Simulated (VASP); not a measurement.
**Mg16O15 (a cell with a defect) (vacancy hop of O): single point with PBE**

Crystal: Mg16O15 (a cell with a defect) (vacancy hop of O).

```xyz
31
Lattice="-4.2544 4.2544 4.2544 4.2544 -4.2544 4.2544 4.2544 4.2544 -4.2544" Properties=species:S:1:pos:R:3 pbc="T T T"
Mg    0.0085   -0.0030   -0.0032
Mg    4.2622    2.1246   -2.1308
Mg    4.2622   -0.0032   -0.0032
Mg    4.2622   -2.1297    2.1236
Mg    2.1354    4.2510   -2.1309
Mg    2.1355    2.1238   -0.1710
Mg    2.1355   -0.1701    2.1237
Mg    2.1357   -2.1297    4.2509
Mg    0.0077    4.2512   -0.0036
Mg   -0.1593    2.1244    2.1244
Mg    0.0086   -0.0027    4.2507
Mg    4.4302    2.1234    2.1231
Mg   -2.1189    4.2511    2.1236
Mg   -2.1188    2.1246    4.2510
Mg    2.1347    4.4189    2.1237
Mg    2.1343    2.1236    4.4183
O     2.1348    2.1238   -2.1309
O     2.1352    0.0328    0.0322
O     2.1353   -2.1298    2.1239
O     6.3895   -0.0388   -0.0396
O     0.0445    2.1241    0.0329
O     0.0439    0.0328    2.1237
O     4.2264    2.1242    0.0325
O     4.2271    0.0326    2.1237
O    -2.1190    2.1239    2.1239
O     2.1352    4.2152    0.0328
O     2.1351    0.0325    4.2155
O    -0.0281    6.3785   -0.0397
O     0.0439    4.2157    2.1238
O     0.0436    2.1241    4.2152
O    -0.0281   -0.0390    6.3781
```

* Program: VASP 6.6.1
* Task: single point
* Functional: PBE
* Potentials or basis: VASP PAW PBE potentials, release 64 (Mg, O)
* Cutoff: 520 eV
* k mesh: 1 × 1 × 1
* Occupations: fermi-dirac, width 0.01 eV
* Spin: no spin polarisation

```yaml
Largest_force: 0.039 eV/Å
```

Forces in eV/Å, atoms in the order of the input:
```
Mg  -0.008 -0.002 -0.008
Mg   0.001 -0.004  0.000
Mg   0.005  0.007 -0.005
Mg   0.001 -0.009  0.006
Mg  -0.001  0.004  0.002
Mg  -0.001  0.006 -0.035
Mg  -0.002 -0.039 -0.001
Mg  -0.004 -0.008  0.001
Mg   0.009  0.003  0.004
Mg  -0.036  0.000 -0.008
Mg  -0.012 -0.007  0.008
Mg   0.032  0.010  0.006
Mg  -0.005  0.002  0.003
Mg  -0.008 -0.008 -0.001
Mg   0.007  0.035  0.000
Mg   0.011  0.009  0.035
O    0.001  0.003  0.003
O    0.003 -0.002  0.004
O   -0.001  0.000 -0.001
O   -0.001 -0.002  0.004
O   -0.004  0.001 -0.002
O    0.005  0.000  0.002
O    0.002 -0.003 -0.002
O   -0.006  0.000 -0.002
O    0.001  0.002  0.000
O    0.001  0.002 -0.006
O    0.001  0.002 -0.008
O    0.001 -0.002  0.001
O   -0.002 -0.003  0.003
O    0.004  0.002 -0.003
O    0.006  0.000 -0.002
```

Levels at points of the mesh, in eV from the Fermi level:
```
           k point  band 58  band 59  band 60  band 61  band 62  band 63
(0.00, 0.00, 0.00)    -0.30    -0.30    -0.30     1.95     5.46     6.95
```

Wall time 82 s on 1 thread of Intel Xeon 6975P-C, with other jobs on the host, peak memory 0.4 GiB.

Caveat: the k points lie up to 1.04 Å⁻¹ apart; the cell carries a net charge on a neutralising background, which shifts energy and pressure; the cell is charged against a uniform background, so pressure and absolute levels hang on convention.
